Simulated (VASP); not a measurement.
Wanted: the native input for a VASP 6.6.1 run.

```
Task                   : single point
Functional             : r2SCAN
Potentials or basis    : VASP PAW PBE potentials, release 64 (Mn_pv)
Cutoff                 : 520 eV
k mesh                 : 15 × 15 × 15
Occupations            : fermi-dirac, width 0.1 eV
Spin                   : no spin polarisation
Dipole correction      : no
Further INCAR settings : ALGO = Normal; EDIFF = 1e-07; NBANDS = 12
```

The system is Mn.

```
CELL_PARAMETERS angstrom
-1.38029 1.38029 1.38029
1.38029 -1.38029 1.38029
1.38029 1.38029 -1.38029
ATOMIC_POSITIONS crystal
Mn 0.00000 0.00000 0.00000
```

This isn't the form of Mn at room conditions, which is a 58-atom cubic cell.

These files were run (other wordings do the same):

POSCAR

```
Mn
1.0
   -1.3802885588      1.3802885588      1.3802885588
    1.3802885588     -1.3802885588      1.3802885588
    1.3802885588      1.3802885588     -1.3802885588
Mn
1
Direct
    0.0000000000      0.0000000000      0.0000000000
```

INCAR.step1

```
PREC = Accurate ; ENCUT = 520
ISMEAR = -1 ; SIGMA = 0.1
LREAL = F ; LASPH = T
NELM = 80 ; NBANDS = 12
GGA = PE ; ALGO = Normal
EDIFF = 1E-4 ; LWAVE = T
LCHARG = F
```

INCAR.step2

```
PREC = Accurate ; ENCUT = 520
EDIFF = 1E-7 ; ISMEAR = -1
SIGMA = 0.1 ; LREAL = F
LASPH = T ; NELM = 80
ALGO = Normal ; ISIF = 2
LWAVE = F ; LCHARG = T
METAGGA = R2SCAN ; LMIXTAU = T
LELF = T ; LVHAR = T
NBANDS = 12 ; ISTART = 1
```

KPOINTS

```
Automatic mesh
0
Gamma
  15 15 15
```

Potentials or basis: VASP PAW PBE potentials, release 64 (Mn_pv).

Run with:

```sh
$ cat potpaw_PBE.64/Mn_pv/POTCAR > POTCAR
$ cp INCAR.step1 INCAR
$ mpirun -np 1 vasp_std > vasp.out
$ cp INCAR.step2 INCAR
$ mpirun -np 1 vasp_std > vasp.out
```

Results of the run:

```json
{"Pressure": "0.4 GPa", "Band gap on the k mesh": "zero (an odd number of electrons rules out a gap without spin polarisation)"}
```

Caveat: the PAW data sets were made with another functional, which shifts forces and pressure a little; the run has no spin polarisation.

Run time: 50 s on 1 thread of Intel Xeon 8259CL (shared host), peak memory 0.13 GiB.
